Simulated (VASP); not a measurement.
# Y (P6_3/mmc) in VASP: further runs, part 2 of 2

VASP 6.6.1. The steps go on from the part before.

## Step 3: Single point, LDA

The input, INCAR:

```
PREC     = Accurate       # precision mode
ENCUT    = 520            # plane-wave cutoff, eV
EDIFF    = 1E-6           # SCF threshold, eV
ISMEAR   = -1             # smearing method
SIGMA    = 0.1            # smearing width, eV
LREAL    = False          # projectors in reciprocal space
LASPH    = True           # aspherical terms in the spheres
NELM     = 60             # most SCF steps
ALGO     = Normal         # electronic algorithm
ISIF     = 2              # what is computed and relaxed
LWAVE    = False          # write WAVECAR
LCHARG   = False          # write CHGCAR
GGA      = CA             # functional
NBANDS   = 18             # bands
```

The input, KPOINTS:

```
Automatic mesh
0
Gamma
  3 3 2
```

The input, POSCAR:

```
Y
1.0
    3.5392700426      0.0000000000      0.0000000000
   -1.7696350213      3.0650977678      0.0000000000
    0.0000000000      0.0000000000      5.5248319794
Y
2
Direct
    0.3333333333      0.6666666667      0.2500000000
    0.6666666667      0.3333333333      0.7500000000
```

Potentials or basis: VASP PAW LDA potentials, release 64 (Y_sv).

The run is started by

```bash
$ cat potpaw_LDA.64/Y_sv/POTCAR > POTCAR
$ mpirun -np 1 vasp_std > vasp.out
```

OUTCAR:

```text
PREC = Accurate
   ENCUT = 520
   EDIFF = 1E-6
   ISMEAR = -1
   LREAL = False
   LASPH = True
   NELM = 60
   ISIF = 2
   GGA = CA

 ion  position               nearest neighbor table
   1  0.333  0.667  0.250-   2 3.44   2 3.44   2 3.44   2 3.44   2 3.44   2 3.44
   2  0.667  0.333  0.750-   1 3.44   1 3.44   1 3.44   1 3.44   1 3.44   1 3.44

  LATTYP: Found a hexagonal cell.
 ALAT       =     3.5392700426
 C/A-ratio  =     1.5610088840

  Lattice vectors:

[... 292 lines left out ...]
     18       8.1456      0.00000

------------------------ aborting loop because EDIFF is reached ----------------------------------------

  FORCE on cell =-STRESS in cart. coord.  units (eV):
  Direction    XX          YY          ZZ          XY          YZ          ZX
  --------------------------------------------------------------------------------------
  -------------------------------------------------------------------------------------
  Total       -0.5354344     -0.5354344     -0.1096937      0.0000000     -0.0000000      0.0000000
  in kB      -14.3132981    -14.3132981     -2.9323464      0.0000000     -0.0000000      0.0000000
  external PRESSURE =     -10.5196475 kB  Pullay stress =       0.0000000 kB

 VOLUME and BASIS-vectors are now :
 -----------------------------------------------------------------------------
  energy-cutoff  :      520.00
  volume of cell :       59.93
      direct lattice vectors                 reciprocal lattice vectors
     3.539270043  0.000000000  0.000000000     0.282544137  0.163126934  0.000000000
    -1.769635021  3.065097768  0.000000000     0.000000000  0.326253867  0.000000000
     0.000000000  0.000000000  5.524831979     0.000000000  0.000000000  0.181000980

 POSITION                                       TOTAL-FORCE (eV/Angst)
 -----------------------------------------------------------------------------------
     -0.00000      2.04340      1.38121        -0.000000      0.000000      0.000000
      1.76964      1.02170      4.14362         0.000000     -0.000000      0.000000
 -----------------------------------------------------------------------------------
    total drift:                               -0.000000      0.000000     -0.000000

  FREE ENERGIE OF THE ION-ELECTRON SYSTEM (eV)
  ---------------------------------------------------
  free  energy   TOTEN  =       -13.9044460538 eV

  energy  without entropy=      -13.7817424631  energy(sigma->0) =      -13.84309426
```

OSZICAR:

```text
N       E                     dE             d eps       ncg     rms          rms(c)
DAV:   1     0.851784925658E+02    0.85178E+02   -0.11593E+04   216   0.118E+03
DAV:   2    -0.736389950483E+01   -0.92542E+02   -0.91284E+02   264   0.259E+02
DAV:   3    -0.140832833652E+02   -0.67194E+01   -0.65508E+01   362   0.432E+01
DAV:   4    -0.142851459831E+02   -0.20186E+00   -0.20180E+00   256   0.777E+00
DAV:   5    -0.142898398556E+02   -0.46939E-02   -0.46933E-02   306   0.829E-01    0.330E+01
DAV:   6    -0.139678504840E+02    0.32199E+00   -0.39823E-01   222   0.376E+00    0.204E+01
DAV:   7    -0.139178188603E+02    0.50032E-01   -0.76768E-01   316   0.461E+00    0.175E+00
DAV:   8    -0.139043842502E+02    0.13435E-01   -0.11665E-01   248   0.203E+00    0.474E-01
DAV:   9    -0.139044369576E+02   -0.52707E-04   -0.43637E-03   266   0.414E-01    0.159E-01
DAV:  10    -0.139044448182E+02   -0.78606E-05   -0.56965E-04   276   0.182E-01    0.650E-02
DAV:  11    -0.139044464307E+02   -0.16124E-05   -0.19786E-05   316   0.283E-02    0.318E-02
DAV:  12    -0.139044460538E+02    0.37688E-06   -0.43846E-06   238   0.175E-02
   1 F= -.13904446E+02 E0= -.13843094E+02  d E =-.122704E+00
```

stdout:

```text
POSCAR found type information on POSCAR Y
 POSCAR found :  1 types and       2 ions
 scaLAPACK will be used
 LDA part: xc-table for (Slater(with rela. corr.)+CA(PZ))
 , standard interpolation
 POSCAR, INCAR and KPOINTS ok, starting setup
 FFT: planning ... GRIDC
 FFT: planning ... GRID_SOFT
 FFT: planning ... GRID
 WAVECAR not read
 entering main loop
```

It took 18 s on 1 thread of Intel Xeon 8259CL, shared host; peak memory 0.16 GiB.

What came out:

```
Free energy            : -13.9044 eV
Pressure               : -1.1 GPa
Band gap on the k mesh : zero (bands 11 and 12 overlap by 1.73 eV)
```

Levels at points of the mesh, in eV from the Fermi level:
| k point | band 7 | band 8 | band 9 | band 10 | band 11 | band 12 | band 13 | band 14 |
| --- | --- | --- | --- | --- | --- | --- | --- | --- |
| (0.00, 0.00, 0.00) | -22.00 | -21.91 | -4.80 | -2.04 | 1.35 | 1.75 | 1.75 | 2.16 |
| (0.00, 0.00, 0.50) | -22.07 | -22.07 | -3.25 | -3.25 | 1.01 | 1.01 | 1.66 | 1.66 |

Caveat: the k points lie up to 0.68 Å⁻¹ apart, too coarse for converged energies and pressures of a metal.

## Step 4: Single point, LDA

The input, INCAR:

```
SYSTEM = Y
PREC = Accurate
ENCUT = 520
EDIFF = 1E-7
ISMEAR = -1
SIGMA = 0.1
LREAL = .FALSE.
LASPH = .TRUE.
NELM = 80
ALGO = Normal
ISIF = 2
LWAVE = .FALSE.
LCHARG = .FALSE.
NBANDS = 18
```

The input, KPOINTS:

```
Automatic mesh
0
G
  4 4 2
  0 0 0
```

POSCAR is that of step 3.

The run is started by

```bash
$ cat potpaw_LDA.64/Y_sv/POTCAR > POTCAR
$ mpirun -np 1 vasp_std > vasp.out
```

Wall time 16 s (1 thread of Intel Xeon 8259CL, shared host); peak memory 0.16 GiB.

The run converged. Its results:

* Free energy: -13.8791 eV
* Pressure: 0.5 GPa
* Band gap on the k mesh: zero (bands 11 and 12 overlap by 1.70 eV)

Stress tensor (GPa, compression positive):
```
0.18 0.00 0.00
0.00 0.18 0.00
0.00 0.00 1.27
```

Levels at points of the mesh, in eV from the Fermi level:
```
           k point  band 7  band 8  band 9  band 10  band 11  band 12  band 13  band 14
(0.00, 0.00, 0.00)  -22.09  -22.05   -4.91    -2.11     1.21     1.66     1.66     2.04
(0.50, 0.00, 0.00)  -22.26  -22.17   -1.82    -1.48    -1.06     0.00     1.34     1.46
(0.00, 0.00, 0.50)  -22.16  -22.16   -3.34    -3.34     0.89     0.89     1.57     1.57
(0.50, 0.00, 0.50)  -22.25  -22.25   -1.91    -1.91    -0.06    -0.06     1.59     1.59
```

Caveat: the k points lie up to 0.57 Å⁻¹ apart, too coarse for converged energies and pressures of a metal.

## Step 5: Single point, LDA

The input, INCAR:

```
SYSTEM = Y
PREC     = Accurate       ! precision mode
ENCUT    = 520            ! plane-wave cutoff, eV
EDIFF    = 1E-6           ! SCF threshold, eV
ISMEAR   = -1             ! smearing method
SIGMA    = 0.1            ! smearing width, eV
LREAL    = .False.        ! projectors in reciprocal space
LASPH    = .True.         ! aspherical terms in the spheres
NELM     = 60             ! most SCF steps
ALGO     = Normal         ! electronic algorithm
ISIF     = 2              ! what is computed and relaxed
LWAVE    = .False.        ! write WAVECAR
LCHARG   = .False.        ! write CHGCAR
GGA      = CA             ! functional
NBANDS   = 18             ! bands
```

The input, KPOINTS:

```
regular mesh
0
Gamma
  5 5 3
  0 0 0
```

POSCAR is that of step 4.

Potentials or basis: VASP PAW LDA potentials, release 64 (Y_sv).

The run is started by

```bash
$ cat potpaw_LDA.64/Y_sv/POTCAR > POTCAR
$ mpirun -np 1 vasp_std > vasp.out
```

OUTCAR:

```text
SYSTEM = Y
   PREC = Accurate
   ENCUT = 520
   EDIFF = 1E-6
   ISMEAR = -1
   LREAL = .False.
   LASPH = .True.
   NELM = 60
   ISIF = 2
   GGA = CA

 ion  position               nearest neighbor table
   1  0.333  0.667  0.250-   2 3.44   2 3.44   2 3.44   2 3.44   2 3.44   2 3.44
   2  0.667  0.333  0.750-   1 3.44   1 3.44   1 3.44   1 3.44   1 3.44   1 3.44

  LATTYP: Found a hexagonal cell.
 ALAT       =     3.5392700426
 C/A-ratio  =     1.5610088840

  Lattice vectors:

 A1 = (   3.5392700426,   0.0000000000,   0.0000000000)
 A2 = (  -1.7696350213,   3.0650977678,   0.0000000000)
 A3 = (   0.0000000000,   0.0000000000,   5.5248319794)

Analysis of symmetry for initial positions (statically):
=====================================================================
 Subroutine PRICEL returns:
 Original cell was already a primitive cell.

 Routine SETGRP: Setting up the symmetry group for a
 hexagonal supercell.

 Subroutine GETGRP returns: Found 24 space group operations
 (whereof 12 operations were pure point group operations)
 out of a pool of 24 trial point group operations.

The static configuration has the point symmetry D_3d.
[... 147 lines left out ...]

 E-fermi :   3.2704     XC(G=0): -10.0025

 val. band max:        3.1934366544   @ k =   0.2000   0.2000   0.3333
 cond. band min:       3.3159711365   @ k =   0.2000   0.2000   0.3333
 fundamental gap:      0.1225344821
 Fermi energy:         3.2703933316

 k-point     1 :       0.0000    0.0000    0.0000
  band No.  band energies     occupation
      1     -38.9404      2.00000
      2     -38.8264      2.00000
      3     -19.4880      2.00000
      4     -18.8165      2.00000
      5     -18.8165      2.00000
      6     -18.6926      2.00000
[... 187 lines left out ...]
      5     -19.0888      2.00000
      6     -18.9690      2.00000
[... 10 lines left out ...]
     17       8.2387      0.00000
     18       8.7596      0.00000

------------------------ aborting loop because EDIFF is reached ----------------------------------------

  FORCE on cell =-STRESS in cart. coord.  units (eV):
  Direction    XX          YY          ZZ          XY          YZ          ZX
  --------------------------------------------------------------------------------------
  -------------------------------------------------------------------------------------
  Total        0.0631169      0.0631169     -0.1958539      0.0000000     -0.0000000      0.0000000
  in kB        1.6872483      1.6872483     -5.2355917      0.0000000     -0.0000000      0.0000000
  external PRESSURE =      -0.6203650 kB  Pullay stress =       0.0000000 kB

 VOLUME and BASIS-vectors are now :
 -----------------------------------------------------------------------------
  energy-cutoff  :      520.00
  volume of cell :       59.93
      direct lattice vectors                 reciprocal lattice vectors
     3.539270043  0.000000000  0.000000000     0.282544137  0.163126934  0.000000000
    -1.769635021  3.065097768  0.000000000     0.000000000  0.326253867  0.000000000
     0.000000000  0.000000000  5.524831979     0.000000000  0.000000000  0.181000980

 POSITION                                       TOTAL-FORCE (eV/Angst)
 -----------------------------------------------------------------------------------
     -0.00000      2.04340      1.38121         0.000000      0.000000      0.000000
      1.76964      1.02170      4.14362        -0.000000     -0.000000      0.000000
 -----------------------------------------------------------------------------------
    total drift:                               -0.000000      0.000000     -0.000000

  FREE ENERGIE OF THE ION-ELECTRON SYSTEM (eV)
  ---------------------------------------------------
  free  energy   TOTEN  =       -13.9273916135 eV

  energy  without entropy=      -13.7889322395  energy(sigma->0) =      -13.85816193
```

Run time: 14 s. Hardware: 1 thread of Intel Xeon 8259CL, shared host; peak memory 0.16 GiB.

What came out:

| Property | Result |
| --- | --- |
| Free energy | -13.9274 eV |
| Pressure | -0.1 GPa |
| Band gap on the k mesh | zero (bands 11 and 12 overlap by 1.57 eV) |

Levels at points of the mesh, in eV from the Fermi level:
| k point | band 8 | band 9 | band 10 | band 11 | band 12 | band 13 | band 14 | band 15 |
| --- | --- | --- | --- | --- | --- | --- | --- | --- |
| (0.00, 0.00, 0.00) | -21.93 | -4.79 | -1.98 | 1.32 | 1.79 | 1.79 | 2.17 | 2.48 |

Caveat: the k points lie up to 0.41 Å⁻¹ apart, too coarse for converged energies and pressures of a metal.

## Step 6: The runs side by side

```csv
k mesh,gap on the mesh (eV),pressure (GPa)
2 × 2 × 1,none,-10.4
3 × 3 × 2,none,-1.1
4 × 4 × 2,none,0.5
5 × 5 × 3,none,-0.1
```

Alike in all rows: task single point; level LDA; potentials or basis VASP PAW LDA potentials, release 64 (Y_sv); no spin polarisation; cell as given; cutoff (eV) 520; smearing fermi-dirac 0.1 eV.

Caveats: all runs use coarse meshes.

Absolute energies hang on the potentials; compare differences alone.

The gap in the log of VASP goes by the Fermi energy; the results here count the filled bands.